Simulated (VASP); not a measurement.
# MoSe2 (P6_3/mmc) in VASP: single point with r2SCAN

Aim: the single point of MoSe2 with r2SCAN.

All numbers are computed with VASP 6.6.1; they aren't measurements. Logs are shortened: lines on timing, memory, paths and dates and some standing lists are left out, and cuts for length are marked.

## (1) The cell of the first run

Symmetry: P6_3/mmc, No. 194, hexagonal system. The conventional cell has a = 3.305 Å, b = 3.305 Å, c = 13.088 Å, α = 90.00°, β = 90.00°, γ = 120.00°. Within 3.4 Å of Mo (site symmetry -6m2) lie 6 Se at 2.53 Å and 6 Mo at 3.31 Å. Within 3.4 Å of Se (site symmetry 3m) lie 3 Mo at 2.53 Å and 7 Se at 3.31 Å.

## (2) Single point, r2SCAN, non-collinear spin, zero start, spin-orbit coupling

File POSCAR:

```
MoSe2
1.0
    3.3053967672      0.0000000000      0.0000000000
   -1.6526983836      2.8625575700      0.0000000000
    0.0000000000      0.0000000000     13.0878310267
Mo Se
2 4
Direct
    0.3333333333      0.6666666667      0.2500000000
    0.6666666667      0.3333333333      0.7500000000
    0.6666666667      0.3333333333      0.3766314210
    0.6666666667      0.3333333333      0.1233685790
    0.3333333333      0.6666666667      0.8766314210
    0.3333333333      0.6666666667      0.6233685790
```

File INCAR.step1:

```
SYSTEM = MoSe2
PREC = Accurate ; ENCUT = 550
ISMEAR = -1 ; SIGMA = 0.02
LREAL = .FALSE. ; LASPH = .TRUE.
NELM = 200 ; MAGMOM = 0 0 0 0 0 0 0 0 0 0 0 0 0 0 0 0 0 0
LSORBIT = .TRUE. ; GGA_COMPAT = .FALSE.
LMAXMIX = 4 ; NBANDS = 68
GGA = PE ; ALGO = Normal
EDIFF = 1E-5 ; LWAVE = .TRUE.
LCHARG = .FALSE. ; KPAR = 4
```

File INCAR.step2:

```
SYSTEM = MoSe2
PREC = Accurate ; ENCUT = 550
EDIFF = 1E-6 ; ISMEAR = -1
SIGMA = 0.02 ; LREAL = .FALSE.
LASPH = .TRUE. ; NELM = 200
ALGO = Normal ; ISIF = 2
LWAVE = .FALSE. ; LCHARG = .FALSE.
MAGMOM = 0 0 0 0 0 0 0 0 0 0 0 0 0 0 0 0 0 0 ; LORBIT = 11
LSORBIT = .TRUE. ; GGA_COMPAT = .FALSE.
LORBMOM = .TRUE. ; LMAXMIX = 4
METAGGA = R2SCAN ; LMIXTAU = .TRUE.
NBANDS = 68 ; ISTART = 1
KPAR = 4
```

File KPOINTS:

```
regular mesh
0
G
  12 12 2
  0 0 0
```

Potentials or basis: VASP PAW PBE potentials, release 64 (Mo_sv, Se).

Started as:

```
> cat potpaw_PBE.64/Mo_sv/POTCAR potpaw_PBE.64/Se/POTCAR > POTCAR
> cp INCAR.step1 INCAR
> mpirun -np 4 vasp_ncl > vasp.out
> cp INCAR.step2 INCAR
> mpirun -np 4 vasp_ncl > vasp.out
```

OUTCAR:

```text
SYSTEM = MoSe2
   PREC = Accurate
   ENCUT = 550
   EDIFF = 1E-6
   ISMEAR = -1
   LREAL = .FALSE.
   LASPH = .TRUE.
   NELM = 200
   ISIF = 2
   LORBIT = 11
   LSORBIT = .TRUE.
   METAGGA = R2SCAN
   ISTART = 1

 ion  position               nearest neighbor table
   1  0.333  0.667  0.250-   3 2.53   4 2.53   3 2.53   4 2.53   3 2.53   4 2.53
   2  0.667  0.333  0.750-   5 2.53   6 2.53   5 2.53   6 2.53   5 2.53   6 2.53
   3  0.667  0.333  0.377-   1 2.53   1 2.53   1 2.53
   4  0.667  0.333  0.123-   1 2.53   1 2.53   1 2.53
   5  0.333  0.667  0.877-   2 2.53   2 2.53   2 2.53
   6  0.333  0.667  0.623-   2 2.53   2 2.53   2 2.53

  LATTYP: Found a hexagonal cell.
 ALAT       =     3.3053967672
 C/A-ratio  =     3.9595340434

  Lattice vectors:

 A1 = (   3.3053967672,   0.0000000000,   0.0000000000)
 A2 = (  -1.6526983836,   2.8625575700,   0.0000000000)
 A3 = (   0.0000000000,   0.0000000000,  13.0878310267)

Analysis of symmetry for initial positions (statically):
=====================================================================
 Subroutine PRICEL returns:
 Original cell was already a primitive cell.

 Routine SETGRP: Setting up the symmetry group for a
 hexagonal supercell.

 Subroutine GETGRP returns: Found 24 space group operations
 (whereof 12 operations were pure point group operations)
 out of a pool of 24 trial point group operations.

The static configuration has the point symmetry D_3d.
 The point group associated with its full space group is D_6h.

Analysis of symmetry for dynamics (positions and initial velocities):
=====================================================================
 Subroutine PRICEL returns:
 Original cell was already a primitive cell.

 Routine SETGRP: Setting up the symmetry group for a
 hexagonal supercell.

 Subroutine GETGRP returns: Found 24 space group operations
 (whereof 12 operations were pure point group operations)
 out of a pool of 24 trial point group operations.

The dynamic configuration has the point symmetry D_3d.
 The point group associated with its full space group is D_6h.

Analysis of structural, dynamic, and magnetic symmetry:
=====================================================================
 Subroutine PRICEL returns:
 Original cell was already a primitive cell.

 Routine SETGRP: Setting up the symmetry group for a
 hexagonal supercell.

 Subroutine GETGRP returns: Found 24 space group operations
 (whereof 12 operations were pure point group operations)
 out of a pool of 24 trial point group operations.

The overall configuration has the point symmetry D_3d.
 The point group associated with its full space group is D_6h.

 Subroutine INISYM returns: Found 24 space group operations
 (whereof 12 operations are pure point group operations),
 and found     1 'primitive' translations

----------------------------------------------------------------------------------------

                                     Primitive cell

  volume of cell :     123.8356

  direct lattice vectors                    reciprocal lattice vectors
     3.305396767  0.000000000  0.000000000     0.302535541  0.174668976  0.000000000
    -1.652698384  2.862557570  0.000000000     0.000000000  0.349337952  0.000000000
     0.000000000  0.000000000 13.087831027     0.000000000  0.000000000  0.076406854

  length of vectors
     3.305396767  3.305396767 13.087831027     0.349337952  0.349337952  0.076406854

  position of ions in fractional coordinates (direct lattice)
     0.333333333  0.666666667  0.250000000
     0.666666667  0.333333333  0.750000000
     0.666666667  0.333333333  0.376631421
     0.666666667  0.333333333  0.123368579
     0.333333333  0.666666667  0.876631421
     0.333333333  0.666666667  0.623368579

  ion indices of the primitive-cell ions
   primitive index   ion index
                 1           1
                 2           2
                 3           3
                 4           4
                 5           5
                 6           6

----------------------------------------------------------------------------------------

 KPOINTS: regular mesh

Automatic generation of k-mesh.
 Grid dimensions read from file:
 generate k-points for:   12   12    2

 Generating k-lattice:

  Cartesian coordinates                     Fractional coordinates (reciprocal lattice)
     0.025211295  0.014555748  0.000000000     0.083333333  0.000000000  0.000000000
     0.000000000  0.029111496  0.000000000     0.000000000  0.083333333  0.000000000
     0.000000000  0.000000000  0.038203427     0.000000000  0.000000000  0.500000000

  Length of vectors
     0.029111496  0.029111496  0.038203427

  Shift w.r.t. Gamma in fractional coordinates (k-lattice)
     0.000000000  0.000000000  0.000000000

 Subroutine IBZKPT returns following result:
[... 90 lines left out ...]
 number of electron      52.0000000 magnetization       0.0000000     -0.0000000      0.0000000

 Free energy of the ion-electron system (eV)
  ---------------------------------------------------
  ext. energy  EPLUGINS =         0.00000000
  ---------------------------------------------------
  free energy    TOTEN  =      -114.13848342 eV

  energy without entropy =     -114.13848342  energy(sigma->0) =     -114.13848342

 E-fermi :   6.4691     XC(G=0): -11.1587

 val. band max:        6.0320895044   @ k =   0.0000   0.0000   0.0000
 cond. band min:       7.0507659397   @ k =   0.1667   0.1667   0.0000
 fundamental gap:      1.0186764353
 Fermi energy:         6.4691238296

 k-point     1 :       0.0000    0.0000    0.0000
  band No.  band energies     occupation
      1     -57.1490      1.00000
      2     -57.1490      1.00000
      3     -57.1490      1.00000
      4     -57.1490      1.00000
      5     -32.0955      1.00000
      6     -32.0955      1.00000
[... 1597 lines left out ...]
     63       9.0894      0.00000
     64       9.0894      0.00000

 [... further k-points ...]

 [bands above 64 left out]

------------------------ aborting loop because EDIFF is reached ----------------------------------------

  FORCE on cell =-STRESS in cart. coord.  units (eV):
  Direction    XX          YY          ZZ          XY          YZ          ZX
  --------------------------------------------------------------------------------------
  -------------------------------------------------------------------------------------
  Total        1.1892470      1.1892470      1.1599878      0.0000000      0.0000000      0.0000000
  in kB       15.3864044     15.3864044     15.0078511      0.0000000      0.0000000      0.0000000
  external PRESSURE =      15.2602200 kB  Pullay stress =       0.0000000 kB

 VOLUME and BASIS-vectors are now :
 -----------------------------------------------------------------------------
  energy-cutoff  :      550.00
  volume of cell :      123.84
      direct lattice vectors                 reciprocal lattice vectors
     3.305396767  0.000000000  0.000000000     0.302535541  0.174668976  0.000000000
    -1.652698384  2.862557570  0.000000000     0.000000000  0.349337952  0.000000000
     0.000000000  0.000000000 13.087831027     0.000000000  0.000000000  0.076406854

 POSITION                                       TOTAL-FORCE (eV/Angst)
 -----------------------------------------------------------------------------------
     -0.00000      1.90837      3.27196        -0.000000      0.000000      0.000000
      1.65270      0.95419      9.81587         0.000000     -0.000000      0.000000
      1.65270      0.95419      4.92929        -0.000000      0.000000      0.000480
      1.65270      0.95419      1.61463         0.000000      0.000000     -0.000480
     -0.00000      1.90837     11.47320        -0.000000      0.000000      0.000480
     -0.00000      1.90837      8.15854        -0.000000      0.000000     -0.000480
 -----------------------------------------------------------------------------------
    total drift:                                0.000000     -0.000000      0.000000

  FREE ENERGIE OF THE ION-ELECTRON SYSTEM (eV)
  ---------------------------------------------------
  free  energy   TOTEN  =      -114.1384834177 eV

  energy  without entropy=     -114.1384834177  energy(sigma->0) =     -114.13848342

 orbital moment (x)

 # of ion     p       d       tot
 ----------------------------------------
  1        -0.000   0.000   0.000
  2         0.000  -0.000  -0.000
  3         0.000  -0.000   0.000
  4        -0.000   0.000  -0.000
  5        -0.000   0.000  -0.000
  6         0.000  -0.000   0.000
 ----------------------------------------
           -0.000  -0.000  -0.000

 orbital moment (y)

 # of ion     p       d       tot
 ----------------------------------------
  1         0.000  -0.000  -0.000
  2         0.000   0.000   0.000
  3        -0.000  -0.000  -0.000
  4         0.000  -0.000   0.000
  5         0.000  -0.000   0.000
  6        -0.000  -0.000  -0.000
 ----------------------------------------
           -0.000  -0.000  -0.000

 orbital moment (z)

 # of ion     p       d       tot
 ----------------------------------------
  1         0.000   0.000   0.000
  2         0.000   0.000   0.000
  3         0.000   0.000   0.000
  4         0.000   0.000   0.000
  5         0.000   0.000   0.000
  6         0.000   0.000   0.000
 ----------------------------------------
            0.000   0.000   0.000

 Spin-Orbit-Coupling matrix elements

 Ion:    1  E_soc:     -0.1905882
 l=   1
     0.0000000    -0.0287968    -0.0287939
    -0.0287968     0.0000000    -0.0287968
    -0.0287939    -0.0287968     0.0000000
 l=   2
     0.0000000    -0.0005193     0.0000000    -0.0005193    -0.0027690
    -0.0005193     0.0000000    -0.0017981    -0.0004643    -0.0005193
     0.0000000    -0.0017981     0.0000000    -0.0017981     0.0000000
    -0.0005193    -0.0004643    -0.0017981     0.0000000    -0.0005193
    -0.0027690    -0.0005193     0.0000000    -0.0005193     0.0000000
 l=   3
     0.0000000     0.0000000     0.0000000     0.0000000     0.0000000     0.0000000     0.0000000
     0.0000000     0.0000000     0.0000000     0.0000000     0.0000000     0.0000000     0.0000000
     0.0000000     0.0000000     0.0000000     0.0000000     0.0000000     0.0000000     0.0000000
     0.0000000     0.0000000     0.0000000     0.0000000     0.0000000     0.0000000     0.0000000
[... 89 lines left out ...]
 l=   2
     0.0000000     0.0000008     0.0000000     0.0000008    -0.0000051
     0.0000008     0.0000000    -0.0000005     0.0000069     0.0000008
     0.0000000    -0.0000005     0.0000000    -0.0000005     0.0000000
     0.0000008     0.0000069    -0.0000005     0.0000000     0.0000008
    -0.0000051     0.0000008     0.0000000     0.0000008     0.0000000
 l=   3
     0.0000000     0.0000000     0.0000000     0.0000000     0.0000000     0.0000000     0.0000000
     0.0000000     0.0000000     0.0000000     0.0000000     0.0000000     0.0000000     0.0000000
     0.0000000     0.0000000     0.0000000     0.0000000     0.0000000     0.0000000     0.0000000
     0.0000000     0.0000000     0.0000000     0.0000000     0.0000000     0.0000000     0.0000000
     0.0000000     0.0000000     0.0000000     0.0000000     0.0000000     0.0000000     0.0000000
     0.0000000     0.0000000     0.0000000     0.0000000     0.0000000     0.0000000     0.0000000
     0.0000000     0.0000000     0.0000000     0.0000000     0.0000000     0.0000000     0.0000000

 total charge

# of ion       s       p       d       tot
------------------------------------------
    1        2.266   6.188   3.909  12.363
    2        2.266   6.188   3.909  12.363
    3        1.478   2.379   0.065   3.922
    4        1.478   2.379   0.065   3.922
    5        1.478   2.379   0.065   3.922
    6        1.478   2.379   0.065   3.922
--------------------------------------------------
tot         10.445  21.891   8.076  40.412

 magnetization (x)

# of ion       s       p       d       tot
------------------------------------------
    1        0.000   0.000   0.000   0.000
    2       -0.000   0.000  -0.000  -0.000
    3       -0.000   0.000  -0.000  -0.000
    4        0.000   0.000   0.000   0.000
    5        0.000   0.000   0.000   0.000
    6       -0.000   0.000  -0.000  -0.000
--------------------------------------------------
tot          0.000   0.000  -0.000  -0.000

 magnetization (y)

# of ion       s       p       d       tot
------------------------------------------
    1        0.000  -0.000   0.000   0.000
    2        0.000  -0.000   0.000  -0.000
    3        0.000   0.000   0.000   0.000
    4        0.000  -0.000   0.000  -0.000
    5        0.000   0.000   0.000   0.000
    6        0.000  -0.000   0.000  -0.000
--------------------------------------------------
tot          0.000  -0.000   0.000  -0.000

 magnetization (z)

# of ion       s       p       d       tot
------------------------------------------
    1        0.000   0.000   0.000   0.000
    2        0.000   0.000   0.000   0.000
    3        0.000   0.000   0.000   0.000
    4        0.000   0.000   0.000   0.000
    5        0.000   0.000   0.000   0.000
    6        0.000   0.000   0.000   0.000
--------------------------------------------------
tot          0.000   0.000   0.000   0.000
```

Run time: 40 min. Hardware: 4 MPI ranks of Oxide Virtual Turin-like, shared host; peak memory 1.1 GiB.

Results:

| Property | Result |
| --- | --- |
| Free energy | -114.1385 eV |
| Pressure | 1.5 GPa |
| Net moment | 0.00 μB per cell |
| Valence electrons inside the program's atomic spheres | Mo 12.36; Se 3.92 |

Moments on the atoms (μB; x, y, z):
```
Mo  0.00 0.00 0.00
Mo  0.00 0.00 0.00
Se  0.00 0.00 0.00
Se  0.00 0.00 0.00
Se  0.00 0.00 0.00
Se  0.00 0.00 0.00
```

Caveat: the PAW data sets were made with another functional, which shifts forces and pressure a little.
